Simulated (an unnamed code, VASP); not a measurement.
**PtSe in VASP and in the unnamed code**

INCAR

```
SYSTEM = PtSe
ALGO     = Normal         ! electronic algorithm
EDIFF    = 1E-6           ! SCF threshold, eV
ENCUT    = 500            ! plane-wave cutoff, eV
GGA_COMPAT= .FALSE.      
ISIF     = 2              ! what is computed and relaxed
ISMEAR   = 0              ! smearing method
ISPIN    = 2              ! spin polarisation
LASPH    = .TRUE.         ! aspherical terms in the spheres
LCHARG   = .TRUE.         ! write CHGCAR
LDAU     = .TRUE.         ! DFT+U
LDAUJ    = 0 0          
LDAUL    = 2 -1           ! shell
LDAUPRINT= 1            
LDAUTYPE = 2            
LDAUU    = 2 0            ! U, eV
LELF     = .TRUE.         ! ELF
LMAXMIX  = 4              ! l up to which the mixer works
LORBIT   = 11             ! projections on sites
LREAL    = .FALSE.        ! projectors in reciprocal space
LVHAR    = .TRUE.       
LWAVE    = .FALSE.        ! write WAVECAR
MAGMOM   = 0 0 0 0        ! initial moments
NBANDS   = 28             ! bands
NELM     = 200            ! most SCF steps
PREC     = Accurate       ! precision mode
SIGMA    = 0.05           ! smearing width, eV
```

The input KPOINTS:

```
k-points
0
G
  6 6 6
  0 0 0
```

POSCAR

```
PtSe
1.0
    0.0000000000      2.7984111300      2.7984111300
    5.5968222600      2.7984111300      2.7984111300
    5.5968222600      5.5968222600      0.0000000000
Pt Se
2 2
Direct
    0.5000000000      0.5000000000      0.0000000000
    0.5000000000      0.5000000000      0.5000000000
    0.0000000000      0.0000000000      0.0000000000
    0.0000000000      0.0000000000      0.5000000000
```

Input for the unnamed code:

```yaml
crystal:
  lattice:
    - [0.0, 2.79841113, 2.79841113]
    - [5.59682226, 2.79841113, 2.79841113]
    - [5.59682226, 5.59682226, 0.0]
  atoms:
    - { symbol: Pt, position: [0.5, 0.5, 0.0], spin: 2.0 }
    - { symbol: Se, position: [0.0, 0.0, 0.0] }
    - { symbol: Pt, position: [0.5, 0.5, 0.5], spin: -2.0 }
    - { symbol: Se, position: [0.0, 0.0, 0.5] }
basis:
  ecutwfc: 420
  ecutrho_ratio: 4
kpoints:
  mp_grid: { grid: [6, 6, 6] }
hamiltonian:
  xc: lda
  hubbard:
    sites:
      - { site: 0, l: d, u_eff: 2.0, starting_ns: [{ spin: up, occupation_matrix: s0up }, { spin: down, occupation_matrix: s0down }] }
      - { site: 2, l: d, u_eff: 2.0, starting_ns: [{ spin: up, occupation_matrix: s2up }, { spin: down, occupation_matrix: s2down }] }
    occupation_matrices:
      s0up:
        matrix:
          - [0.97, 0.0, 0.0, 0.0, 0.0]
          - [0.0, 0.97, 0.0, 0.0, 0.0]
          - [0.0, 0.0, 0.97, 0.0, 0.0]
          - [0.0, 0.0, 0.0, 0.97, 0.0]
          - [0.0, 0.0, 0.0, 0.0, 0.97]
      s0down:
        matrix:
          - [0.02, 0.0, 0.0, 0.0, 0.0]
          - [0.0, 0.97, 0.0, 0.0, 0.0]
          - [0.0, 0.0, 0.02, 0.0, 0.0]
          - [0.0, 0.0, 0.0, 0.97, 0.0]
          - [0.0, 0.0, 0.0, 0.0, 0.97]
      s2up:
        matrix:
          - [0.02, 0.0, 0.0, 0.0, 0.0]
          - [0.0, 0.97, 0.0, 0.0, 0.0]
          - [0.0, 0.0, 0.02, 0.0, 0.0]
          - [0.0, 0.0, 0.0, 0.97, 0.0]
          - [0.0, 0.0, 0.0, 0.0, 0.97]
      s2down:
        matrix:
          - [0.97, 0.0, 0.0, 0.0, 0.0]
          - [0.0, 0.97, 0.0, 0.0, 0.0]
          - [0.0, 0.0, 0.97, 0.0, 0.0]
          - [0.0, 0.0, 0.0, 0.97, 0.0]
          - [0.0, 0.0, 0.0, 0.0, 0.97]
    ns_hold: { iters: 12 }
scf:
  occupations: { method: gaussian, width: 0.05 }
  lower_state_search: "off"
  max_iter: 150
output:
  forces: true
  stress: true
  eigenvalues: true
  populations: true
  hubbard: { sites: [{ site: 0, l: d }, { site: 2, l: d }] }
magnetization:
  spin_polarized: true
```

Alike in both runs: task single point; functional LDA; k mesh 6 × 6 × 6; occupations gaussian, width 0.05 eV; collinear spin; Hubbard terms Pt d U = 2.0 eV.

|  | VASP | unnamed code |
| --- | --- | --- |
| version | VASP 6.6.1 | unnamed code |
| potentials or method | VASP PAW LDA potentials, release 64 (Pt, Se) | scalar-relativistic, plane waves, PAW |
| plane-wave cutoff (eV) | 500 | 420 |
| valence electrons in the cell | 32 | 68 |

```csv
,VASP,unnamed code,unnamed code less VASP
gap on the k mesh at the Fermi level (eV),none,none,-
pressure (GPa),-21.6,-20.9,+0.67
```

LDA's correlation is that of Perdew and Zunger in VASP and of Perdew and Wang (1992) in the unnamed code. The programs project onto different local orbitals, so the same U acts differently, and such runs can settle in different states. A gap of «none» marks a metal or a gap that the smearing closes. VASP's potentials hold 32 valence electrons a cell and the unnamed code's 68, so a difference there can come from the potentials and not from the codes. The unnamed code's warnings: filled band counts differ across k points, seeded moment not kept, specified occupation not kept, symmetry narrowed by occupation matrices.

Spin-orbit coupling is off throughout.

Time and hardware:

|  | VASP | unnamed code |
| --- | --- | --- |
| wall time | not given | 20 s |
| run on | 1 core | 2 threads |
| processor | virtual AMD Turin | Arm Neoverse V2 |
| launch command | `mpirun -np 1 vasp_std > vasp.out` | `dft run input.yaml --threads 2 --pin off --max-ram 3072MiB --backend cpu --events-out ev --progress --plain --runs-dir out` |

Each run was timed once on a shared host, so it is rough. A run may also have computed things that aren't shown. The unnamed code was a development build. These times show the scale of the cost.
